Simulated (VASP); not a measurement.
# BAs (r.a) in VASP: single point with r2SCAN+rVV10

Aim: the single point of BAs (r.a) with r2SCAN+rVV10.

Program: VASP 6.6.1. These are calculated values, not measurements. Logs are shortened: lines on timing, memory, paths and dates and some standing lists are left out, and cuts for length are marked.

### 1 The cell of the first run

The cell holds a slab with vacuum, 2 atoms: a = 3.307 Å, b = 3.307 Å, c = 22.780 Å, α = 90.00°, β = 90.00°, γ = 120.00°.

### 2 Single point, r2SCAN+rVV10

POSCAR

```
BAs
1.0
    3.3073097262      0.0000000000      0.0000000000
   -1.6536548631      2.8642142411      0.0000000000
    0.0000000000      0.0000000000     22.7800000000
B As
1 1
Direct
    0.3333333333      0.6666666667      0.3315551371
    0.6666666667      0.3333333333      0.3318989546
```

INCAR.step1

```
PREC     = Accurate       # precision mode
ENCUT    = 460            # plane-wave cutoff, eV
ISMEAR   = 0              # smearing method
SIGMA    = 0.04           # smearing width, eV
LREAL    = F              # projectors in reciprocal space
LASPH    = T              # aspherical terms in the spheres
NELM     = 120            # most SCF steps
LDIPOL   = T            
IDIPOL   = 3            
DIPOL    = 0.5 0.5 0.332
NBANDS   = 11             # bands
GGA      = PE             # functional
ALGO     = Normal         # electronic algorithm
EDIFF    = 1E-5           # SCF threshold, eV
LWAVE    = T              # write WAVECAR
LCHARG   = F              # write CHGCAR
GGA_COMPAT= F            
NELMDL   = -8
```

INCAR.step2

```
PREC     = Accurate       # precision mode
ENCUT    = 460            # plane-wave cutoff, eV
EDIFF    = 1E-6           # SCF threshold, eV
ISMEAR   = 0              # smearing method
SIGMA    = 0.04           # smearing width, eV
LREAL    = F              # projectors in reciprocal space
LASPH    = T              # aspherical terms in the spheres
NELM     = 120            # most SCF steps
ALGO     = Normal         # electronic algorithm
ISIF     = 2              # what is computed and relaxed
LWAVE    = F              # write WAVECAR
LCHARG   = F              # write CHGCAR
LDIPOL   = T            
IDIPOL   = 3            
DIPOL    = 0.5 0.5 0.332
METAGGA  = R2SCAN         # meta-GGA
LMIXTAU  = T            
LUSE_VDW = T            
IVDW_NL  = 2            
BPARAM   = 11.95        
CPARAM   = 0.0093       
NBANDS   = 11             # bands
ISTART   = 1            
GGA_COMPAT= F
```

KPOINTS

```
Automatic mesh
0
Gamma
  12 12 1
```

Potentials or basis: VASP PAW PBE potentials, release 64 (B, As).

Launch:

```console
> cat potpaw_PBE.64/B/POTCAR potpaw_PBE.64/As/POTCAR > POTCAR
> cp INCAR.step1 INCAR
> mpirun -np 1 vasp_std > vasp.out
> cp INCAR.step2 INCAR
> mpirun -np 1 vasp_std > vasp.out
```

OUTCAR:

```text
PREC = Accurate
   ENCUT = 460
   EDIFF = 1E-6
   ISMEAR = 0
   LREAL = F
   LASPH = T
   NELM = 120
   ISIF = 2
   METAGGA = R2SCAN
   IVDW_NL = 2
   BPARAM = 11.95
   ISTART = 1

 ion  position               nearest neighbor table
   1  0.333  0.667  0.332-   2 1.91   2 1.91   2 1.91
   2  0.667  0.333  0.332-   1 1.91   1 1.91   1 1.91

  LATTYP: Found a hexagonal cell.
 ALAT       =     3.3073097262
 C/A-ratio  =     6.8877734128

  Lattice vectors:

 A1 = (   3.3073097262,   0.0000000000,   0.0000000000)
 A2 = (  -1.6536548631,   2.8642142411,   0.0000000000)
 A3 = (   0.0000000000,   0.0000000000,  22.7800000000)

Analysis of symmetry for initial positions (statically):
=====================================================================
 Subroutine PRICEL returns:
 Original cell was already a primitive cell.

 Routine SETGRP: Setting up the symmetry group for a
 hexagonal supercell.

 Subroutine GETGRP returns: Found  6 space group operations
 (whereof  6 operations were pure point group operations)
 out of a pool of 24 trial point group operations.

The static configuration has the point symmetry C_3v.

Analysis of symmetry for dynamics (positions and initial velocities):
=====================================================================
 Subroutine PRICEL returns:
 Original cell was already a primitive cell.

 Routine SETGRP: Setting up the symmetry group for a
 hexagonal supercell.

 Subroutine GETGRP returns: Found  6 space group operations
 (whereof  6 operations were pure point group operations)
 out of a pool of 24 trial point group operations.

The dynamic configuration has the point symmetry C_3v.

 Subroutine INISYM returns: Found  6 space group operations
 (whereof  6 operations are pure point group operations),
 and found     1 'primitive' translations

----------------------------------------------------------------------------------------

                                     Primitive cell

  volume of cell :     215.7914

  direct lattice vectors                    reciprocal lattice vectors
     3.307309726  0.000000000  0.000000000     0.302360554  0.174567947  0.000000000
    -1.653654863  2.864214241  0.000000000     0.000000000  0.349135894  0.000000000
     0.000000000  0.000000000 22.780000000     0.000000000  0.000000000  0.043898156

  length of vectors
     3.307309726  3.307309726 22.780000000     0.349135894  0.349135894  0.043898156

  position of ions in fractional coordinates (direct lattice)
     0.333333333  0.666666667  0.331555137
     0.666666667  0.333333333  0.331898955

  ion indices of the primitive-cell ions
   primitive index   ion index
                 1           1
                 2           2

----------------------------------------------------------------------------------------

 KPOINTS: Automatic mesh

Automatic generation of k-mesh.
 Grid dimensions read from file:
 generate k-points for:   12   12    1

 Generating k-lattice:

  Cartesian coordinates                     Fractional coordinates (reciprocal lattice)
     0.025196713  0.014547329  0.000000000     0.083333333 -0.000000000  0.000000000
     0.000000000  0.029094658  0.000000000     0.000000000  0.083333333  0.000000000
     0.000000000  0.000000000  0.043898156     0.000000000  0.000000000  1.000000000

  Length of vectors
     0.029094658  0.029094658  0.043898156

  Shift w.r.t. Gamma in fractional coordinates (k-lattice)
     0.000000000  0.000000000  0.000000000

 Subroutine IBZKPT returns following result:
 ===========================================

 Found     19 irreducible k-points:

 Following reciprocal coordinates:
            Coordinates               Weight
  0.000000  0.000000  0.000000      1.000000
  0.083333  0.000000  0.000000      6.000000
  0.166667  0.000000  0.000000      6.000000
  0.250000  0.000000  0.000000      6.000000
  0.333333  0.000000  0.000000      6.000000
  0.416667 -0.000000  0.000000      6.000000
[... 11 lines left out ...]
  0.333333  0.250000  0.000000     12.000000
  0.333333  0.333333  0.000000      2.000000
   k-points           NKPTS =     19   k-points in BZ     NKDIM =     19   number of bands    NBANDS=     11
   number of dos      NEDOS =    301   number of ions     NIONS =      2
   total plane-waves  NPLWV =  92160
   dimension x,y,z NGX =    24 NGY =   24 NGZ =  160
   dimension x,y,z NGXF=    48 NGYF=   48 NGZF=  320
   ions per type =               1   1
   NGX,Y,Z   is equivalent  to a cutoff of  12.06, 12.06, 11.68 a.u.
   NGXF,Y,Z  is equivalent  to a cutoff of  24.13, 24.13, 23.35 a.u.
 SYSTEM =  unknown system
   PREC   = accura    normal or accurate (medium, high low for compatibility)
   ISTART =      1    job   : 0-new  1-cont  2-samecut
   ICHARG =      0    charge: 1-file 2-atom 10-const
   ISPIN  =      1    spin polarized calculation?
   LNONCOLLINEAR =      F non collinear calculations
   LSORBIT =      F    spin-orbit coupling
   LASPH  =      T    aspherical Exc in radial PAW
   ENCUT  =  460.0 eV  33.81 Ry    5.81 a.u.   5.78  5.78 39.84*2*pi/ulx,y,z
   NELM   =    120;   NELMIN=  2; NELMDL=  0     # of ELM steps
   EDIFF  = 0.1E-05   stopping-criterion for ELM
   LREAL  =      F    real-space projection
   EDIFFG = 0.1E-04   stopping-criterion for IOM
   NSW    =      0    number of steps for IOM
   IBRION =     -1    ionic relax: 0-MD 1-quasi-New 2-CG
   NFREE  =      0    steps in history (QN), initial steepest desc. (CG)
   ISIF   =      2    stress and relaxation
   ISYM   =      2    0-nonsym 1-usesym 2-fastsym
   POTIM  = 0.5000    time-step for ionic-motion
   TEBEG  =    0.0;   TEEND  =   0.0 temperature during run
   PSTRESS=    0.0 pullay stress
   NELECT =       8.0000    total number of electrons
   NUPDOWN=      -1.0000    fix difference up-down
   EMIN   =  10.00;   EMAX   =-10.00  energy-range for DOS
   EFERMI =   0.00;   METHOD = LEGACY
   ISMEAR =     0;   SIGMA  =   0.04  broadening in eV -4-tet -1-fermi 0-gaus
   EFERMI_NEDOS =   21; number of points for ismear=-14 and -15
   IALGO  =     38    algorithm
   IMIX   =      4    mixing-type and parameters
     AMIX     =   0.40;   BMIX     =  1.00
     AMIX_MAG =   1.60;   BMIX_MAG =  1.00
  volume/ion in A,a.u.               =     107.90       728.12
  Fermi-wavevector in a.u.,A,eV,Ry     =   0.545875  1.031555  4.054262  0.297980
  Thomas-Fermi vector in A             =   1.575435
   LORBIT       =      0    0 simple, 1 ext, 2 COOP (PROOUT), +10 PAW based schemes
   METAGGA = R2SCAN    functional components
   LHFCALC =     F    Hartree Fock is set to
   AEXX    =    0.0000 exact exchange contribution
   IVDW_NL    =     2    kernel type
   BPARAM     =11.9500
   IVDW    =     0    specifies the selected vdW correction
   LEPSILON=     F    determine dielectric tensor
   LRPA    =     F    only Hartree local field effects (RPA)
 non-spin polarized calculation
 Gauss-broadening in eV      SIGMA  =   0.04
  energy-cutoff  :      460.00
  volume of cell :      215.79
 maximum number of plane-waves:      4872
 NGX is ok and might be reduce to    24
   NGX = 11   NGY = 11   NGZ = 79

 number of electron       8.0000001 magnetization

 dipolmoment           0.000000      0.000000     -0.000253 electrons x Angstroem

 Free energy of the ion-electron system (eV)
  ---------------------------------------------------
  ext. energy  EPLUGINS =         0.00000000
  ---------------------------------------------------
  free energy    TOTEN  =       -21.08016725 eV

  energy without entropy =      -21.08016725  energy(sigma->0) =      -21.08016725

 E-fermi :  -3.4490     XC(G=0):  -1.8940

 val. band max:       -3.6597700068   @ k =   0.3333   0.3333   0.0000
 cond. band min:      -2.7288924576   @ k =   0.3333   0.3333   0.0000
 fundamental gap:      0.9308775492
 Fermi energy:        -3.4489658467

 k-point     1 :       0.0000    0.0000    0.0000
  band No.  band energies     occupation
      1     -18.5115      2.00000
      2      -8.0676      2.00000
      3      -5.1675      2.00000
      4      -5.1675      2.00000
      5       0.2877      0.00000
      6       1.3688      0.00000
      7       1.4034      0.00000
      8       1.5085      0.00000
      9       1.7063      0.00000
     10       1.7063      0.00000
     11       2.2499      0.00000

 k-point     2 :       0.0833    0.0000    0.0000
  band No.  band energies     occupation
      1     -18.4034      2.00000
      2      -7.9454      2.00000
      3      -5.8323      2.00000
      4      -5.4093      2.00000
      5       0.4126      0.00000
      6       1.2415      0.00000
      7       1.4938      0.00000
      8       1.5540      0.00000
      9       2.1822      0.00000
     10       2.3533      0.00000
     11       2.3743      0.00000

 k-point     3 :       0.1667    0.0000    0.0000
  band No.  band energies     occupation
      1     -18.0820      2.00000
      2      -7.5820      2.00000
      3      -7.3188      2.00000
      4      -5.9661      2.00000
      5       0.6649      0.00000
      6       0.8814      0.00000
      7       1.8648      0.00000
      8       1.9342      0.00000
      9       2.7321      0.00000
     10       2.9978      0.00000
     11       3.4189      0.00000

 k-point     4 :       0.2500    0.0000    0.0000
  band No.  band energies     occupation
      1     -17.5595      2.00000
      2      -9.0204      2.00000
      3      -6.9896      2.00000
      4      -6.5743      2.00000
      5       0.2127      0.00000
      6       1.4391      0.00000
      7       1.7402      0.00000
      8       2.5322      0.00000
      9       2.5703      0.00000
     10       3.3993      0.00000
     11       3.6367      0.00000
[... 169 lines left out ...]
 k-point    17 :       0.2500    0.2500    0.0000
  band No.  band energies     occupation
      1     -15.9090      2.00000
      2     -11.4923      2.00000
      3      -9.2880      2.00000
      4      -5.0259      2.00000
      5      -1.2654      0.00000
      6       2.8733      0.00000
      7       3.7182      0.00000
      8       3.8672      0.00000
      9       4.7464      0.00000
     10       4.8878      0.00000
     11       5.0385      0.00000

 k-point    18 :       0.3333    0.2500    0.0000
  band No.  band energies     occupation
      1     -15.3487      2.00000
      2     -12.1294      2.00000
      3      -9.7829      2.00000
      4      -4.1949      2.00000
      5      -2.2228      0.00000
      6       3.1667      0.00000
      7       3.4879      0.00000
      8       4.7845      0.00000
      9       5.7680      0.00000
     10       6.1439      0.00000
     11       6.1805      0.00000

 k-point    19 :       0.3333    0.3333    0.0000
  band No.  band energies     occupation
      1     -15.1193      2.00000
      2     -12.2040      2.00000
      3     -10.2071      2.00000
      4      -3.6598      2.00000
      5      -2.7289      0.00000
      6       3.1480      0.00000
      7       3.8587      0.00000
      8       5.5767      0.00000
      9       6.3535      0.00000
     10       6.8553      0.00000
     11       7.4183      0.00000

------------------------ aborting loop because EDIFF is reached ----------------------------------------

 vacuum level on the upper side and lower side of the slab       (xc-potential included)        -0.056        -0.106

  FORCE on cell =-STRESS in cart. coord.  units (eV):
  Direction    XX          YY          ZZ          XY          YZ          ZX
  --------------------------------------------------------------------------------------
  -------------------------------------------------------------------------------------
  Total        2.0035400      2.0035400     -0.0181868      0.0000000      0.0000000      0.0000000
  in kB       14.8756008     14.8756008     -0.1350309      0.0000000      0.0000000      0.0000000
  external PRESSURE =       9.8720569 kB  Pullay stress =       0.0000000 kB

 VOLUME and BASIS-vectors are now :
 -----------------------------------------------------------------------------
  energy-cutoff  :      460.00
  volume of cell :      215.79
      direct lattice vectors                 reciprocal lattice vectors
     3.307309726  0.000000000  0.000000000     0.302360554  0.174567947  0.000000000
    -1.653654863  2.864214241  0.000000000     0.000000000  0.349135894  0.000000000
     0.000000000  0.000000000 22.780000000     0.000000000  0.000000000  0.043898156

 POSITION                                       TOTAL-FORCE (eV/Angst)
 -----------------------------------------------------------------------------------
     -0.00000      1.90948      7.55283         0.000000      0.000000      0.008110
      1.65365      0.95474      7.56066        -0.000000      0.000000     -0.008110
 -----------------------------------------------------------------------------------
    total drift:                                0.000001     -0.000000      0.000031

  FREE ENERGIE OF THE ION-ELECTRON SYSTEM (eV)
  ---------------------------------------------------
  free  energy   TOTEN  =       -21.0801672494 eV

  energy  without entropy=      -21.0801672494  energy(sigma->0) =      -21.08016725

 vacuum level on the upper side and lower side of the slab         1.295         1.196
```

It used 500 s of CPU time on 1 thread of AMD EPYC 7R13 Processor (Zen 3), with other jobs on the host.

Results:

```
Free energy            : -21.0802 eV
Largest force          : 0.008 eV/Å
Band gap on the k mesh : 0.93 eV, direct
```

Forces on the atoms (eV/Å):
```
B    0.000  0.000  0.008
As   0.000  0.000 -0.008
```

Caveat: the PAW data sets were made with another functional, which shifts forces and pressure a little.
